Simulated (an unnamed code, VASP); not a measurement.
**One calculation of Si2P, two programs**

INCAR

```
ALGO = Normal
EDIFF = 1E-6
EDIFFG = -0.04
ENCUT = 600
GGA = PE
IBRION = 2
ISIF = 3
ISMEAR = 0
LASPH = T
LCHARG = F
LREAL = F
LWAVE = F
NELM = 60
NSW = 90
PREC = Accurate
SIGMA = 0.1
```

Contents of KPOINTS:

```
k-points
0
Gamma
  6 6 4
```

Contents of POSCAR:

```
Si2P
1.0
    3.4983796000      0.0000000000      0.0000000000
    0.0000000000      3.4983796000      0.0000000000
    0.0000000000      0.0000000000      4.8968876900
Si P
2 1
Direct
    0.0000000000      0.0000000000      0.7570443100
    0.0000000000      0.0000000000      0.2429556900
    0.5000000000      0.5000000000      0.0000000000
```

Input for the unnamed code:

```yaml
crystal:
  lattice:
    - [3.4983796, 0.0, 0.0]
    - [0.0, 3.4983796, 0.0]
    - [0.0, 0.0, 4.89688769]
  atoms:
    - { symbol: Si, position: [0.0, 0.0, 0.75704431] }
    - { symbol: Si, position: [0.0, 0.0, 0.24295569] }
    - { symbol: P, position: [0.5, 0.5, 0.0] }
basis:
  ecutwfc: 420
kpoints:
  mp_grid: { grid: [6, 6, 4] }
hamiltonian:
  xc: pbe
scf:
  occupations: { method: gaussian, width: 0.1 }
  lower_state_search: "off"
output:
  forces: true
  stress: true
  eigenvalues: true
relax:
  adjacent_minimum: "off"
  f_tol: 0.04
  max_steps: 70
  cell: { stress_tol: 0.4 }
```

Alike in both runs: task relaxation of cell and atoms; functional PBE; k mesh 6 × 6 × 4; occupations gaussian, width 0.1 eV; no spin polarisation.

|  | VASP | unnamed code |
| --- | --- | --- |
| version | VASP 6.6.1 | unnamed code |
| potentials or method | VASP PAW PBE potentials, release 64 (Si, P) | scalar-relativistic, plane waves, PAW |
| plane-wave cutoff (eV) | 600 | 420 |
| valence electrons in the cell | 13 | 13 |

VASP gave:

- gap on the k mesh at the Fermi level, each at its own relaxed structure (eV): none
- relaxed volume (Å³/atom): 16.28
- relaxed length of the cell vector where the two differ most in proportion (Å): 3.142

Q: Estimate the unnamed code's values.

A: gap on the k mesh at the Fermi level, each at its own relaxed structure (eV): none; relaxed volume (Å³/atom): 16.38; relaxed length of the cell vector where the two differ most in proportion (Å): 3.150.

A gap of «none» marks a metal or a gap that the smearing closes.

Noted on VASP's run: the volume moved by over 15 %.

Cost of the runs:

|  | unnamed code | VASP |
| --- | --- | --- |
| wall time | 28 s | not given |
| run on | 1 thread | 1 core |
| processor | AMD EPYC 7R43 (Zen 3) | AMD EPYC 7R13 |
| launch command | `dft run input.yaml --threads 1 --pin off --max-ram 2560MiB --backend cpu --events-out ev --progress --plain --runs-dir out` | `mpirun -np 1 vasp_std > vasp.out` |

Each time is that of a single run on a host shared with other jobs, which can slow it. The unnamed code's time covers its whole relaxation, of 12 steps. The unnamed code was a development build. These times show the scale of the cost.
